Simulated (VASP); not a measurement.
A run of VASP 6.6.1:

The input INCAR:

```
SYSTEM = LuP
ALGO = Normal
EDIFF = 1E-7
EDIFFG = -0.02
ENCUT = 600
GGA = PS
GGA_COMPAT = .False.
IBRION = 2
ISIF = 8
ISMEAR = 1
LASPH = .True.
LCHARG = .False.
LREAL = .False.
LWAVE = .False.
NELM = 120
NELMIN = 4
NSW = 60
PREC = Accurate
SIGMA = 0.05
```

The input KPOINTS:

```
k-points
0
Gamma
  7 7 7
  0 0 0
```

The input POSCAR:

```
LuP
1.0
    0.0000000000      2.7618574800      2.7618574800
    2.7618574800      0.0000000000      2.7618574800
    2.7618574800      2.7618574800      0.0000000000
Lu P
1 1
Direct
    0.0000000000      0.0000000000      0.0000000000
    0.5000000000      0.5000000000      0.5000000000
```

Potentials or basis: VASP PAW PBE potentials, release 64 (Lu, P).

Command:

```console
$ cat potpaw_PBE.64/Lu/POTCAR potpaw_PBE.64/P/POTCAR > POTCAR
$ mpirun -np 1 vasp_std > vasp.out
```

Hardware: 1 thread of Intel Xeon 8481C, on a shared host.

Task: How long does it take, and how much memory?

Result: It took 68 s on 1 thread of Intel Xeon 8481C, with other jobs on the host, peak memory 0.2 GiB. Counts: scf iterations 39, k points 20, ion steps 3.
